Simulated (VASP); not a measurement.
# Al4O in VASP: further runs

Runs on Al4O. Level: PBE. Tasks: single point.

Program: VASP 6.6.1. These are calculated values, not measurements. Logs are shortened: lines on timing, memory, paths and dates and some standing lists are left out, and cuts for length are marked.

## (1) The cell of the first run

The typed cell holds 10 atoms: a = 5.371 Å, b = 5.372 Å, c = 8.248 Å, α = 99.51°, β = 80.56°, γ = 117.54°.

## (2) Single point, PBE

Contents of INCAR:

```
ALGO = Normal
EDIFF = 1E-7
ENCUT = 520
GGA = PE
ISIF = 2
ISMEAR = 0
LASPH = True
LCHARG = False
LREAL = False
LWAVE = False
NBANDS = 29
NELM = 60
PREC = Accurate
SIGMA = 0.2
```

Contents of KPOINTS:

```
k-points
0
Gamma
  6 6 4
```

Contents of POSCAR:

```
Al4O
1.0
    5.3453204130      0.1315702338      0.5041538722
   -2.5632154394      4.6932483365     -0.5085331409
    0.5926072868     -0.3452402938      8.2194472224
Al O
8 2
Direct
    0.4642225632      0.0441967009      0.3222082113
    0.5399785411     -0.0656899880      0.6213268944
   -0.0438493060      0.5362973712      0.3222258463
    0.0657615342      0.4593572874      0.6210924758
    0.4557808848      0.5445468401      0.3254354682
    0.5646482133      0.4357778797      0.6120487751
   -0.0200645776      0.0202806563      0.2017839319
    0.0580731919     -0.0592567706      0.7810769508
    1.0291891413     -0.0291451798     -0.0093113315
    0.8862598137      0.1136352029      0.7021127777
```

Potentials or basis: VASP PAW PBE potentials, release 64 (Al, O).

Started as:

```bash
$ cat potpaw_PBE.64/Al/POTCAR potpaw_PBE.64/O/POTCAR > POTCAR
$ mpirun -np 1 vasp_std > vasp.out
```

OUTCAR:

```text
EDIFF = 1E-7
   ENCUT = 520
   GGA = PE
   ISIF = 2
   ISMEAR = 0
   LASPH = True
   LREAL = False
   NELM = 60
   PREC = Accurate

 ion  position               nearest neighbor table
   1  0.464  0.044  0.322-   5 2.67   5 2.70   3 2.74   2 2.76   3 2.83   7 2.84   6 2.85   7 2.87

   2  0.540  0.934  0.621-  10 1.84   4 2.64   6 2.65   8 2.72   6 2.73   1 2.76   5 2.89   4 2.93
                             8 3.25
   3  0.956  0.536  0.322-   5 2.67   5 2.70   1 2.74   4 2.76   1 2.83   7 2.84   6 2.86   7 2.88

   4  0.066  0.459  0.621-  10 1.84   2 2.64   6 2.65   8 2.72   6 2.73   3 2.76   5 2.89   2 2.93
                             8 3.25
   5  0.456  0.545  0.325-   3 2.67   1 2.67   3 2.70   1 2.70   6 2.74   2 2.89   4 2.89   7 2.96
                             7 2.96
   6  0.565  0.436  0.612-   4 2.65   2 2.65   4 2.73   2 2.73   5 2.74   1 2.85   3 2.86   8 3.10
                             8 3.12
   7  0.980  0.020  0.202-   9 1.71   1 2.84   3 2.84   1 2.87   3 2.88   5 2.96   5 2.96
   8  0.058  0.941  0.781-   9 1.70  10 1.82   4 2.72   2 2.72   6 3.10   6 3.12   2 3.25   4 3.25

   9  0.029  0.971  0.991-   8 1.70   7 1.71
  10  0.886  0.114  0.702-   8 1.82   4 1.84   2 1.84

  LATTYP: Found a triclinic cell.
 ALAT       =     5.3717091593
 B/A-ratio  =     1.0368153452
 C/A-ratio  =     1.5354537714
 COS(alpha) =     0.0011542157
 COS(beta)  =     0.1651955413
 COS(gamma) =     0.5185969781

  Lattice vectors:

 A1 = (  -2.5632154394,   4.6932483365,  -0.5085331409)
 A2 = (   2.7821049736,   4.8248185703,  -0.0043792687)
 A3 = (  -0.5926072868,   0.3452402938,  -8.2194472224)

Analysis of symmetry for initial positions (statically):
=====================================================================
 Subroutine PRICEL returns:
 Original cell was already a primitive cell.

 Routine SETGRP: Setting up the symmetry group for a
 triclinic supercell.

 Subroutine GETGRP returns: Found  1 space group operations
 (whereof  1 operations were pure point group operations)
 out of a pool of  2 trial point group operations.

The static configuration has the point symmetry C_1 .

Analysis of symmetry for dynamics (positions and initial velocities):
=====================================================================
 Subroutine PRICEL returns:
 Original cell was already a primitive cell.

 Routine SETGRP: Setting up the symmetry group for a
 triclinic supercell.

 Subroutine GETGRP returns: Found  1 space group operations
 (whereof  1 operations were pure point group operations)
 out of a pool of  2 trial point group operations.

The dynamic configuration has the point symmetry C_1 .

 Subroutine INISYM returns: Found  1 space group operations
 (whereof  1 operations are pure point group operations),
 and found     1 'primitive' translations

----------------------------------------------------------------------------------------

                                     Primitive cell

  volume of cell :     207.0384

  direct lattice vectors                    reciprocal lattice vectors
     5.345320413  0.131570234  0.504153872     0.185474500  0.100304364 -0.009159306
    -2.563215439  4.693248336 -0.508533141    -0.006064039  0.210766780  0.009290014
     0.592607287 -0.345240294  8.219447222    -0.011751575  0.006887697  0.122799253

  length of vectors
     5.370654725  5.371709159  8.248011087     0.211058401  0.211058553  0.123552404

  position of ions in fractional coordinates (direct lattice)
     0.464222563  0.044196701  0.322208211
     0.539978541  0.934310012  0.621326894
     0.956150694  0.536297371  0.322225846
     0.065761534  0.459357287  0.621092476
     0.455780885  0.544546840  0.325435468
     0.564648213  0.435777880  0.612048775
     0.979935422  0.020280656  0.201783932
     0.058073192  0.940743229  0.781076951
     0.029189141  0.970854820  0.990688668
     0.886259814  0.113635203  0.702112778

  ion indices of the primitive-cell ions
   primitive index   ion index
                 1           1
                 2           2
                 3           3
                 4           4
                 5           5
                 6           6
                 7           7
                 8           8
                 9           9
                10          10

----------------------------------------------------------------------------------------

 KPOINTS: k-points

Automatic generation of k-mesh.
 Grid dimensions read from file:
 generate k-points for:    6    6    4

 Generating k-lattice:

  Cartesian coordinates                     Fractional coordinates (reciprocal lattice)
     0.030912417  0.016717394 -0.001526551     0.166666667 -0.000000000  0.000000000
    -0.001010673  0.035127797  0.001548336     0.000000000  0.166666667 -0.000000000
    -0.002937894  0.001721924  0.030699813     0.000000000 -0.000000000  0.250000000

  Length of vectors
     0.035176400  0.035176425  0.030888101

  Shift w.r.t. Gamma in fractional coordinates (k-lattice)
     0.000000000  0.000000000  0.000000000

 Subroutine IBZKPT returns following result:
 ===========================================

 Found     76 irreducible k-points:

 Following reciprocal coordinates:
            Coordinates               Weight
  0.000000  0.000000  0.000000      1.000000
  0.166667 -0.000000  0.000000      2.000000
  0.333333  0.000000 -0.000000      2.000000
  0.500000  0.000000  0.000000      1.000000
  0.000000  0.166667  0.000000      2.000000
  0.166667  0.166667  0.000000      2.000000
[... 16 lines left out ...]
  0.333333  0.000000  0.250000      2.000000
  0.500000  0.000000  0.250000      2.000000
 [... further k-points ...]
   k-points           NKPTS =     76   k-points in BZ     NKDIM =     76   number of bands    NBANDS=     29
   number of dos      NEDOS =    301   number of ions     NIONS =     10
   total plane-waves  NPLWV = 102400
   dimension x,y,z NGX =    40 NGY =   40 NGZ =   64
   dimension x,y,z NGXF=    80 NGYF=   80 NGZF=  128
   ions per type =               8   2
   NGX,Y,Z   is equivalent  to a cutoff of  12.38, 12.38, 12.90 a.u.
   NGXF,Y,Z  is equivalent  to a cutoff of  24.76, 24.76, 25.80 a.u.
 SYSTEM =  unknown system
   PREC   = accura    normal or accurate (medium, high low for compatibility)
   ISTART =      0    job   : 0-new  1-cont  2-samecut
   ICHARG =      2    charge: 1-file 2-atom 10-const
   ISPIN  =      1    spin polarized calculation?
   LNONCOLLINEAR =      F non collinear calculations
   LSORBIT =      F    spin-orbit coupling
   LASPH  =      T    aspherical Exc in radial PAW
   ENCUT  =  520.0 eV  38.22 Ry    6.18 a.u.   9.99  9.99 15.34*2*pi/ulx,y,z
   NELM   =     60;   NELMIN=  2; NELMDL= -5     # of ELM steps
   EDIFF  = 0.1E-06   stopping-criterion for ELM
   LREAL  =      F    real-space projection
   EDIFFG = 0.1E-05   stopping-criterion for IOM
   NSW    =      0    number of steps for IOM
   IBRION =     -1    ionic relax: 0-MD 1-quasi-New 2-CG
   NFREE  =      0    steps in history (QN), initial steepest desc. (CG)
   ISIF   =      2    stress and relaxation
   ISYM   =      2    0-nonsym 1-usesym 2-fastsym
   POTIM  = 0.5000    time-step for ionic-motion
   TEBEG  =    0.0;   TEEND  =   0.0 temperature during run
   PSTRESS=    0.0 pullay stress
   NELECT =      36.0000    total number of electrons
   NUPDOWN=      -1.0000    fix difference up-down
   EMIN   =  10.00;   EMAX   =-10.00  energy-range for DOS
   EFERMI =   0.00;   METHOD = LEGACY
   ISMEAR =     0;   SIGMA  =   0.20  broadening in eV -4-tet -1-fermi 0-gaus
   EFERMI_NEDOS =   21; number of points for ismear=-14 and -15
   IALGO  =     38    algorithm
   IMIX   =      4    mixing-type and parameters
     AMIX     =   0.40;   BMIX     =  1.00
     AMIX_MAG =   1.60;   BMIX_MAG =  1.00
  volume/ion in A,a.u.               =      20.70       139.72
  Fermi-wavevector in a.u.,A,eV,Ry     =   0.913746  1.726729 11.359930  0.834931
  Thomas-Fermi vector in A             =   2.038293
   LORBIT       =      0    0 simple, 1 ext, 2 COOP (PROOUT), +10 PAW based schemes
   GGA     = PE    functional components
   LHFCALC =     F    Hartree Fock is set to
   AEXX    =    0.0000 exact exchange contribution
   IVDW    =     0    specifies the selected vdW correction
   LEPSILON=     F    determine dielectric tensor
   LRPA    =     F    only Hartree local field effects (RPA)
 non-spin polarized calculation
 Gauss-broadening in eV      SIGMA  =   0.20
  energy-cutoff  :      520.00
  volume of cell :      207.04
 maximum number of plane-waves:      5601
   NGX = 19   NGY = 19   NGZ = 31

 number of electron      36.0000001 magnetization

 Free energy of the ion-electron system (eV)
  ---------------------------------------------------
  ext. energy  EPLUGINS =         0.00000000
  ---------------------------------------------------
  free energy    TOTEN  =       -45.84204651 eV

  energy without entropy =      -45.77561519  energy(sigma->0) =      -45.80883085

 E-fermi :   4.2164     XC(G=0):  -8.3991

 val. band max:        4.2116528556   @ k =  -0.1667  -0.0000   0.2500
 cond. band min:       4.2185494222   @ k =   0.0000   0.1667   0.0000
 fundamental gap:      0.0068965666
 Fermi energy:         4.2163579667

 k-point     1 :       0.0000    0.0000    0.0000
  band No.  band energies     occupation
      1     -16.2266      2.00000
      2     -14.3890      2.00000
      3      -5.3663      2.00000
      4      -3.4906      2.00000
      5      -3.2431      2.00000
      6      -2.9269      2.00000
[... 21 lines left out ...]
     28       8.5025      0.00000
     29       8.8997      0.00000

 k-point     2 :       0.1667   -0.0000    0.0000
  band No.  band energies     occupation
      1     -16.2243      2.00000
      2     -14.3887      2.00000
      3      -5.2497      2.00000
      4      -3.6484      2.00000
      5      -3.2268      2.00000
      6      -2.7496      2.00000
[... 696 lines left out ...]
 k-point    24 :       0.5000    0.0000    0.2500
  band No.  band energies     occupation
      1     -16.2175      2.00000
      2     -14.3882      2.00000
      3      -4.7585      2.00000
      4      -3.7718      2.00000
      5      -3.3130      2.00000
      6      -2.8392      2.00000
[... 21 lines left out ...]
     28       8.3749      0.00000
     29       8.8592      0.00000

 [... further k-points ...]

------------------------ aborting loop because EDIFF is reached ----------------------------------------

  FORCE on cell =-STRESS in cart. coord.  units (eV):
  Direction    XX          YY          ZZ          XY          YZ          ZX
  --------------------------------------------------------------------------------------
  -------------------------------------------------------------------------------------
  Total       -0.1276578     -0.0499937      0.1406628      0.0653881     -0.0078193      0.0188489
  in kB       -0.9878866     -0.3868789      1.0885262      0.5060094     -0.0605097      0.1458632
  external PRESSURE =      -0.0954131 kB  Pullay stress =       0.0000000 kB

 VOLUME and BASIS-vectors are now :
 -----------------------------------------------------------------------------
  energy-cutoff  :      520.00
  volume of cell :      207.04
      direct lattice vectors                 reciprocal lattice vectors
     5.345320413  0.131570234  0.504153872     0.185474500  0.100304364 -0.009159306
    -2.563215439  4.693248336 -0.508533141    -0.006064039  0.210766780  0.009290014
     0.592607287 -0.345240294  8.219447222    -0.011751575  0.006887697  0.122799253

 POSITION                                       TOTAL-FORCE (eV/Angst)
 -----------------------------------------------------------------------------------
      2.55908      0.15726      2.85994        -0.001809      0.001868      0.001850
      0.85972      4.24149      4.90407        -0.010340     -0.000108      0.001373
      3.92724      2.53153      2.85784        -0.002421      0.000586      0.001971
     -0.45785      1.95010      4.90459        -0.004421      0.007916      0.001583
      1.23336      2.50331      2.62776         0.000077      0.000123     -0.000777
      2.26394      1.90820      5.09376        -0.000433     -0.000235      0.001759
      5.30566      0.15445      2.14228        -0.003640      0.002459      0.032358
     -1.63804      4.15312      5.97090         0.003858     -0.002163     -0.032077
     -1.74540      4.21828      7.66392         0.003508     -0.003201     -0.005783
      4.86215      0.40753      6.16000         0.015621     -0.007243     -0.002257
 -----------------------------------------------------------------------------------
    total drift:                               -0.000805      0.000562      0.000413

  FREE ENERGIE OF THE ION-ELECTRON SYSTEM (eV)
  ---------------------------------------------------
  free  energy   TOTEN  =       -45.8420465106 eV

  energy  without entropy=      -45.7756151876  energy(sigma->0) =      -45.80883085
```

It took 7.5 min on 1 thread of Intel Xeon Platinum 8259CL at 2.50GHz (Skylake/Cascade Lake), shared host; peak memory 0.51 GiB.

Results:

- Free energy: -45.8420 eV
- Pressure: 0.0 GPa
- Largest force: 0.033 eV/Å
- Band gap on the k mesh: zero (band 18 reaches 4.35 eV, above the bottom of band 19 at 3.29 eV)

Forces in eV/Å, atoms in the order of the input:
```
Al  -0.002  0.002  0.002
Al  -0.010  0.000  0.001
Al  -0.002  0.001  0.002
Al  -0.004  0.008  0.002
Al   0.000  0.000 -0.001
Al   0.000  0.000  0.002
Al  -0.004  0.002  0.032
Al   0.004 -0.002 -0.032
O    0.004 -0.003 -0.006
O    0.016 -0.007 -0.002
```

## (3) Single point, PBE, collinear spin, ferromagnetic start

Contents of INCAR:

```
SYSTEM = Al4O
  PREC = Accurate
  ENCUT = 520
  EDIFF = 1E-7
  ISMEAR = 0
  SIGMA = 0.1
  LREAL = .False.
  LASPH = .True.
  NELM = 150
  ALGO = Normal
  ISIF = 2
  LWAVE = .False.
  LCHARG = .False.
  ISPIN = 2
  MAGMOM = 0 0 0 0 0 0 0 0 1 1
  LORBIT = 11
  GGA = PE
  NBANDS = 33
```

Contents of KPOINTS:

```
regular mesh
0
Gamma
  4 4 2
  0 0 0
```

Contents of POSCAR:

```
Al4O
1.0
    4.5929125136     -2.7847352432      0.0000000000
    4.5929125136      2.7847352432      0.0000000000
   -1.5878006033      0.0000000000      8.0937368467
Al O
8 2
Direct
    0.4641786017      0.9558032991      0.6777917887
    0.5399345795      0.0656899880      0.3786731056
    0.9558032991      0.4641786017      0.6777917887
    0.0656899880      0.5399345795      0.3786731056
    0.4555950416      0.4555950416      0.6745645318
    0.5644131860      0.5644131860      0.3879512249
    0.9798054023      0.9798054023      0.7982160681
    0.0586430005      0.0586430005      0.2189230492
    0.0291451798      0.0291451798      0.0093113315
    0.8862903246      0.8862903246      0.2978872223
```

Potentials or basis: VASP PAW PBE potentials, release 64 (Al, O).

Started as:

```bash
$ cat potpaw_PBE.64/Al/POTCAR potpaw_PBE.64/O/POTCAR > POTCAR
$ mpirun -np 1 vasp_std > vasp.out
```

Run time: 3.4 min. Hardware: 1 thread of Intel Xeon Platinum 8259CL at 2.50GHz (Skylake/Cascade Lake), shared host; peak memory 0.44 GiB.

It converged, with:

| Item | Value |
| --- | --- |
| Free energy | -45.9992 eV |
| Pressure | 0.1 GPa |
| Largest force | 0.202 eV/Å |
| Band gap on the k mesh | zero (filled and empty bands overlap) |
| Net moment | 0.00 μB per cell |
| Valence electrons inside the program's atomic spheres | Al 0.79, 0.77, 0.82, 0.75, 0.76; O 5.13 |

Forces in eV/Å, atoms in the order of the input:
```
Al  -0.012  0.016 -0.018
Al   0.122  0.041  0.088
Al  -0.012 -0.016 -0.018
Al   0.122 -0.041  0.088
Al  -0.027  0.000 -0.200
Al  -0.142  0.000  0.034
Al   0.032  0.000 -0.005
Al  -0.084  0.000  0.034
O    0.001  0.000 -0.046
O    0.002  0.000  0.045
```

Stress tensor (GPa, compression positive):
```
 0.67  0.00  0.00
 0.00 -0.10  0.00
 0.00  0.00 -0.39
```

Levels at points of the mesh, in eV from the Fermi level:
Spin up:
| k point | band 16 | band 17 | band 18 | band 19 | band 20 | band 21 |
| --- | --- | --- | --- | --- | --- | --- |
| (0.00, 0.00, 0.00) | -1.79 | -1.17 | -0.94 | -0.77 | -0.42 | 1.00 |
| (0.50, 0.00, 0.00) | -1.21 | -0.90 | -0.09 | 1.43 | 1.47 | 2.21 |
| (0.50, 0.50, 0.00) | -1.43 | -0.78 | -0.02 | 1.24 | 1.80 | 1.92 |
| (0.00, 0.00, 0.50) | -1.76 | -1.19 | -0.88 | -0.79 | -0.35 | 1.05 |
| (0.50, 0.00, 0.50) | -1.40 | -0.88 | -0.01 | 1.40 | 1.53 | 2.17 |
| (0.50, 0.50, 0.50) | -1.39 | -0.58 | -0.03 | 0.94 | 1.74 | 1.87 |
Spin down:
| k point | band 15 | band 16 | band 17 | band 18 | band 19 | band 20 | band 21 | band 22 |
| --- | --- | --- | --- | --- | --- | --- | --- | --- |
| (0.00, 0.00, 0.00) | -2.29 | -1.79 | -1.17 | -0.94 | -0.77 | -0.42 | 1.00 | 1.72 |
| (0.50, 0.00, 0.00) | -1.76 | -1.21 | -0.90 | -0.09 | 1.43 | 1.47 | 2.21 | 2.44 |
| (0.50, 0.50, 0.00) | -1.71 | -1.43 | -0.78 | -0.02 | 1.24 | 1.80 | 1.92 | 2.41 |
| (0.00, 0.00, 0.50) | -2.43 | -1.76 | -1.19 | -0.88 | -0.79 | -0.35 | 1.05 | 1.20 |
| (0.50, 0.00, 0.50) | -1.66 | -1.40 | -0.88 | -0.01 | 1.40 | 1.53 | 2.17 | 2.39 |
| (0.50, 0.50, 0.50) | -1.96 | -1.39 | -0.58 | -0.03 | 0.94 | 1.74 | 1.87 | 2.50 |

Caveat: the k points lie up to 0.39 Å⁻¹ apart.
